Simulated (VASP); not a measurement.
# Hf (P6_3/mmc) in VASP: further runs

Runs on Hf. Level: PBEsol. Tasks: single point.

All numbers are computed with VASP 6.6.1; they aren't measurements. Logs are shortened: lines on timing, memory, paths and dates and some standing lists are left out, and cuts for length are marked.

## 1. The cell of the first run

The structure is hexagonal, space group P6_3/mmc (No. 194). Conventional cell: a = 3.197 Å, b = 3.197 Å, c = 4.906 Å, α = 90.00°, β = 90.00°, γ = 120.00°. Within 4.0 Å of Hf (site symmetry -6m2) lie 12 Hf at 3.07 to 3.20 Å.

## 2. Single point, PBEsol (zz strain of -3 %)

INCAR

```
SYSTEM = Hf
PREC = Accurate
ENCUT = 500
EDIFF = 1E-6
ISMEAR = -1
SIGMA = 0.05
LREAL = .FALSE.
LASPH = .TRUE.
NELM = 120
ALGO = Normal
ISIF = 2
LWAVE = .FALSE.
LCHARG = .FALSE.
GGA = PS
NBANDS = 17
GGA_COMPAT = .FALSE.
```

KPOINTS

```
Automatic mesh
0
G
  13 13 7
  0 0 0
```

POSCAR

```
Hf
1.0
    3.1966985242      0.0000000000      0.0000000000
   -1.5983492621      2.7684221302      0.0000000000
    0.0000000000      0.0000000000      4.9060660000
Hf
2
Direct
    0.3333333333      0.6666666667      0.2500000000
    0.6666666667      0.3333333333      0.7500000000
```

Potentials or basis: VASP PAW PBE potentials, release 64 (Hf_pv).

Started as:

```
cat potpaw_PBE.64/Hf_pv/POTCAR > POTCAR
mpirun -np 1 vasp_std > vasp.out
```

OUTCAR:

```text
SYSTEM = Hf
   PREC = Accurate
   ENCUT = 500
   EDIFF = 1E-6
   ISMEAR = -1
   LREAL = .FALSE.
   LASPH = .TRUE.
   NELM = 120
   ISIF = 2
   GGA = PS

 ion  position               nearest neighbor table
   1  0.333  0.667  0.250-   2 3.07   2 3.07   2 3.07   2 3.07   2 3.07   2 3.07
   2  0.667  0.333  0.750-   1 3.07   1 3.07   1 3.07   1 3.07   1 3.07   1 3.07

  LATTYP: Found a hexagonal cell.
 ALAT       =     3.1966985242
 C/A-ratio  =     1.5347290221

  Lattice vectors:

 A1 = (   3.1966985242,   0.0000000000,   0.0000000000)
 A2 = (  -1.5983492621,   2.7684221302,   0.0000000000)
 A3 = (   0.0000000000,   0.0000000000,   4.9060660000)

Analysis of symmetry for initial positions (statically):
=====================================================================
 Subroutine PRICEL returns:
 Original cell was already a primitive cell.

 Routine SETGRP: Setting up the symmetry group for a
 hexagonal supercell.

 Subroutine GETGRP returns: Found 24 space group operations
 (whereof 12 operations were pure point group operations)
 out of a pool of 24 trial point group operations.

The static configuration has the point symmetry D_3d.
 The point group associated with its full space group is D_6h.

Analysis of symmetry for dynamics (positions and initial velocities):
=====================================================================
 Subroutine PRICEL returns:
 Original cell was already a primitive cell.

 Routine SETGRP: Setting up the symmetry group for a
 hexagonal supercell.

 Subroutine GETGRP returns: Found 24 space group operations
 (whereof 12 operations were pure point group operations)
 out of a pool of 24 trial point group operations.

The dynamic configuration has the point symmetry D_3d.
 The point group associated with its full space group is D_6h.

 Subroutine INISYM returns: Found 24 space group operations
 (whereof 12 operations are pure point group operations),
 and found     1 'primitive' translations

----------------------------------------------------------------------------------------

                                     Primitive cell

  volume of cell :      43.4178

  direct lattice vectors                    reciprocal lattice vectors
     3.196698524  0.000000000  0.000000000     0.312822743  0.180608295  0.000000000
    -1.598349262  2.768422130  0.000000000     0.000000000  0.361216589  0.000000000
     0.000000000  0.000000000  4.906066000     0.000000000  0.000000000  0.203829300

  length of vectors
     3.196698524  3.196698524  4.906066000     0.361216589  0.361216589  0.203829300

  position of ions in fractional coordinates (direct lattice)
     0.333333333  0.666666667  0.250000000
     0.666666667  0.333333333  0.750000000

  ion indices of the primitive-cell ions
   primitive index   ion index
                 1           1
                 2           2

----------------------------------------------------------------------------------------

 KPOINTS: Automatic mesh

Automatic generation of k-mesh.
 Grid dimensions read from file:
 generate k-points for:   13   13    7

 Generating k-lattice:

  Cartesian coordinates                     Fractional coordinates (reciprocal lattice)
     0.024063288  0.013892946  0.000000000     0.076923077  0.000000000  0.000000000
     0.000000000  0.027785891  0.000000000     0.000000000  0.076923077  0.000000000
     0.000000000  0.000000000  0.029118471     0.000000000  0.000000000  0.142857143

  Length of vectors
     0.027785891  0.027785891  0.029118471

  Shift w.r.t. Gamma in fractional coordinates (k-lattice)
     0.000000000  0.000000000  0.000000000

 Subroutine IBZKPT returns following result:
 ===========================================

 Found     84 irreducible k-points:

 Following reciprocal coordinates:
            Coordinates               Weight
  0.000000  0.000000  0.000000      1.000000
  0.076923  0.000000  0.000000      6.000000
  0.153846  0.000000  0.000000      6.000000
  0.230769  0.000000  0.000000      6.000000
  0.307692  0.000000  0.000000      6.000000
  0.384615  0.000000  0.000000      6.000000
[... 16 lines left out ...]
  0.076923  0.000000  0.142857     12.000000
  0.153846  0.000000  0.142857     12.000000
 [... further k-points ...]
   k-points           NKPTS =     84   k-points in BZ     NKDIM =     84   number of bands    NBANDS=     17
   number of dos      NEDOS =    301   number of ions     NIONS =      2
   total plane-waves  NPLWV =  20736
   dimension x,y,z NGX =    24 NGY =   24 NGZ =   36
   dimension x,y,z NGXF=    48 NGYF=   48 NGZF=   72
   ions per type =               2
   NGX,Y,Z   is equivalent  to a cutoff of  12.48, 12.48, 12.20 a.u.
   NGXF,Y,Z  is equivalent  to a cutoff of  24.96, 24.96, 24.40 a.u.
 SYSTEM =  Hf
   PREC   = accura    normal or accurate (medium, high low for compatibility)
   ISTART =      0    job   : 0-new  1-cont  2-samecut
   ICHARG =      2    charge: 1-file 2-atom 10-const
   ISPIN  =      1    spin polarized calculation?
   LNONCOLLINEAR =      F non collinear calculations
   LSORBIT =      F    spin-orbit coupling
   LASPH  =      T    aspherical Exc in radial PAW
   ENCUT  =  500.0 eV  36.75 Ry    6.06 a.u.   5.83  5.83  8.94*2*pi/ulx,y,z
   NELM   =    120;   NELMIN=  2; NELMDL= -5     # of ELM steps
   EDIFF  = 0.1E-05   stopping-criterion for ELM
   LREAL  =      F    real-space projection
   EDIFFG = 0.1E-04   stopping-criterion for IOM
   NSW    =      0    number of steps for IOM
   IBRION =     -1    ionic relax: 0-MD 1-quasi-New 2-CG
   NFREE  =      0    steps in history (QN), initial steepest desc. (CG)
   ISIF   =      2    stress and relaxation
   ISYM   =      2    0-nonsym 1-usesym 2-fastsym
   POTIM  = 0.5000    time-step for ionic-motion
   TEBEG  =    0.0;   TEEND  =   0.0 temperature during run
   PSTRESS=    0.0 pullay stress
   NELECT =      20.0000    total number of electrons
   NUPDOWN=      -1.0000    fix difference up-down
   EMIN   =  10.00;   EMAX   =-10.00  energy-range for DOS
   EFERMI =   0.00;   METHOD = LEGACY
   ISMEAR =    -1;   SIGMA  =   0.05  broadening in eV -4-tet -1-fermi 0-gaus
   EFERMI_NEDOS =   21; number of points for ismear=-14 and -15
   IALGO  =     38    algorithm
   IMIX   =      4    mixing-type and parameters
     AMIX     =   0.40;   BMIX     =  1.00
     AMIX_MAG =   1.60;   BMIX_MAG =  1.00
  volume/ion in A,a.u.               =      21.71       146.50
  Fermi-wavevector in a.u.,A,eV,Ry     =   1.264336  2.389248 21.749519  1.598545
  Thomas-Fermi vector in A             =   2.397646
   LORBIT       =      0    0 simple, 1 ext, 2 COOP (PROOUT), +10 PAW based schemes
   GGA     = PS    functional components
   LHFCALC =     F    Hartree Fock is set to
   AEXX    =    0.0000 exact exchange contribution
   IVDW    =     0    specifies the selected vdW correction
   LEPSILON=     F    determine dielectric tensor
   LRPA    =     F    only Hartree local field effects (RPA)
 non-spin polarized calculation
  energy-cutoff  :      500.00
  volume of cell :       43.42
 maximum number of plane-waves:      1119
 NGX is ok and might be reduce to    24

 number of electron      20.0000006 magnetization

 Free energy of the ion-electron system (eV)
  ---------------------------------------------------
  ext. energy  EPLUGINS =         0.00000000
  ---------------------------------------------------
  free energy    TOTEN  =       -21.00011978 eV

  energy without entropy =      -20.98680713  energy(sigma->0) =      -20.99346346

 E-fermi :   4.9813     XC(G=0): -11.5287

 val. band max:        4.9768531515   @ k =   0.3077   0.2308   0.2857
 cond. band min:       4.9958865218   @ k =   0.3077   0.2308   0.4286
 fundamental gap:      0.0190333703
 Fermi energy:         4.9813290615

 k-point     1 :       0.0000    0.0000    0.0000
  band No.  band energies     occupation
      1     -26.0866      2.00000
      2     -25.2621      2.00000
      3     -25.2621      2.00000
      4     -25.0968      2.00000
      5     -25.0968      2.00000
      6     -25.0619      2.00000
[... 9 lines left out ...]
     16       7.4010      0.00000
     17      10.4070      0.00000

 k-point     2 :       0.0769    0.0000    0.0000
  band No.  band energies     occupation
      1     -26.0694      2.00000
      2     -25.2951      2.00000
      3     -25.2740      2.00000
      4     -25.1322      2.00000
      5     -25.1004      2.00000
      6     -25.0711      2.00000
[... 9 lines left out ...]
     16       7.2286      0.00000
     17      10.5657      0.00000

 k-point     3 :       0.1538    0.0000    0.0000
  band No.  band energies     occupation
      1     -26.0198      2.00000
      2     -25.3866      2.00000
      3     -25.3060      2.00000
      4     -25.2279      2.00000
      5     -25.1115      2.00000
      6     -25.0986      2.00000
[... 9 lines left out ...]
     16       7.6321      0.00000
     17      10.9084      0.00000

 k-point     4 :       0.2308    0.0000    0.0000
  band No.  band energies     occupation
      1     -25.9432      2.00000
      2     -25.5161      2.00000
      3     -25.3573      2.00000
      4     -25.3490      2.00000
      5     -25.1439      2.00000
      6     -25.1288      2.00000
[... 9 lines left out ...]
     16       8.3726      0.00000
     17      11.2648      0.00000
[... 343 lines left out ...]
      1     -26.0397      2.00000
      2     -25.2540      2.00000
      3     -25.2540      2.00000
      4     -25.1169      2.00000
      5     -25.1050      2.00000
      6     -25.1050      2.00000
[... 9 lines left out ...]
     16       7.7718      0.00000
     17      10.5288      0.00000

 k-point    23 :       0.0769    0.0000    0.1429
  band No.  band energies     occupation
      1     -26.0249      2.00000
      2     -25.2857      2.00000
      3     -25.2655      2.00000
      4     -25.1680      2.00000
      5     -25.1091      2.00000
      6     -25.0967      2.00000
[... 9 lines left out ...]
     16       7.7532      0.00000
     17      10.6578      0.00000

 k-point    24 :       0.1538    0.0000    0.1429
  band No.  band energies     occupation
      1     -25.9833      2.00000
      2     -25.3733      2.00000
      3     -25.2965      2.00000
      4     -25.2699      2.00000
      5     -25.1213      2.00000
      6     -25.1119      2.00000
[... 9 lines left out ...]
     16       7.9393      0.00000
     17      10.9314      0.00000

 [... further k-points ...]

------------------------ aborting loop because EDIFF is reached ----------------------------------------

  FORCE on cell =-STRESS in cart. coord.  units (eV):
  Direction    XX          YY          ZZ          XY          YZ          ZX
  --------------------------------------------------------------------------------------
  -------------------------------------------------------------------------------------
  Total       -0.5362018     -0.5362018      0.5420105      0.0000000     -0.0000000     -0.0000000
  in kB      -19.7866136    -19.7866136     20.0009644      0.0000000     -0.0000000     -0.0000000
  external PRESSURE =      -6.5240876 kB  Pullay stress =       0.0000000 kB

 VOLUME and BASIS-vectors are now :
 -----------------------------------------------------------------------------
  energy-cutoff  :      500.00
  volume of cell :       43.42
      direct lattice vectors                 reciprocal lattice vectors
     3.196698524  0.000000000  0.000000000     0.312822743  0.180608295  0.000000000
    -1.598349262  2.768422130  0.000000000     0.000000000  0.361216589  0.000000000
     0.000000000  0.000000000  4.906066000     0.000000000  0.000000000  0.203829300

 POSITION                                       TOTAL-FORCE (eV/Angst)
 -----------------------------------------------------------------------------------
     -0.00000      1.84561      1.22652        -0.000000     -0.000000      0.000000
      1.59835      0.92281      3.67955         0.000000      0.000000      0.000000
 -----------------------------------------------------------------------------------
    total drift:                                0.000000     -0.000000      0.000000

  FREE ENERGIE OF THE ION-ELECTRON SYSTEM (eV)
  ---------------------------------------------------
  free  energy   TOTEN  =       -21.0001197773 eV

  energy  without entropy=      -20.9868071336  energy(sigma->0) =      -20.99346346
```

Wall time 68 s (1 thread of Intel Xeon 8481C, shared host); peak memory 0.18 GiB.

What came out:

```
Free energy            : -21.0001 eV
Pressure               : -0.7 GPa
Band gap on the k mesh : zero (bands 10 and 11 overlap by 1.49 eV)
```

Stress tensor (GPa, compression positive):
```
-1.98  0.00  0.00
 0.00 -1.98  0.00
 0.00  0.00  2.00
```

Caveat: the cell differs from its parent crystal (zz strain of -3 %); the PAW data sets were made with another functional, which shifts forces and pressure a little; spin-orbit coupling is left out, which moves the levels of the heavy elements.

## 3. Single point, PBEsol (equal xx and yy strain of -3 %)

INCAR

```
SYSTEM = Hf
PREC     = Accurate       ! precision mode
ENCUT    = 500            ! plane-wave cutoff, eV
EDIFF    = 1E-6           ! SCF threshold, eV
ISMEAR   = -1             ! smearing method
SIGMA    = 0.05           ! smearing width, eV
LREAL    = .FALSE.        ! projectors in reciprocal space
LASPH    = .TRUE.         ! aspherical terms in the spheres
NELM     = 120            ! most SCF steps
ALGO     = Normal         ! electronic algorithm
ISIF     = 2              ! what is computed and relaxed
LWAVE    = .FALSE.        ! write WAVECAR
LCHARG   = .FALSE.        ! write CHGCAR
GGA      = PS             ! functional
NBANDS   = 17             ! bands
GGA_COMPAT= .FALSE.
```

KPOINTS

```
regular mesh
0
G
  13 13 7
  0 0 0
```

POSCAR

```
Hf
1.0
    3.1007975685      0.0000000000      0.0000000000
   -1.5503987842      2.6853694663      0.0000000000
    0.0000000000      0.0000000000      5.0578000000
Hf
2
Direct
    0.3333333333      0.6666666667      0.2500000000
    0.6666666667      0.3333333333      0.7500000000
```

Potentials or basis: VASP PAW PBE potentials, release 64 (Hf_pv).

Started as:

```
cat potpaw_PBE.64/Hf_pv/POTCAR > POTCAR
mpirun -np 1 vasp_std > vasp.out
```

Wall time 54 s (1 thread of Intel Xeon (Emerald Rapids), shared host); peak memory 0.19 GiB.

The run converged. Its results:

```yaml
Free_energy: -20.9935 eV
Pressure: 2.6 GPa
Band_gap_on_the_k_mesh: zero (bands 10 and 11 overlap by 1.51 eV)
```

Stress tensor (GPa, compression positive):
```
3.85 0.00 0.00
0.00 3.85 0.00
0.00 0.00 0.04
```

Levels at points of the mesh, in eV from the Fermi level:
| k point | band 7 | band 8 | band 9 | band 10 | band 11 | band 12 | band 13 | band 14 |
| --- | --- | --- | --- | --- | --- | --- | --- | --- |
| (0.00, 0.00, 0.00) | -7.59 | -3.98 | 0.64 | 1.17 | 1.25 | 1.25 | 2.06 | 2.06 |

Caveat: the cell differs from its parent crystal (equal xx and yy strain of -3 %); the PAW data sets were made with another functional, which shifts forces and pressure a little; spin-orbit coupling is left out, which moves the levels of the heavy elements.

The gap in the log of VASP goes by the Fermi energy; the results here count the filled bands.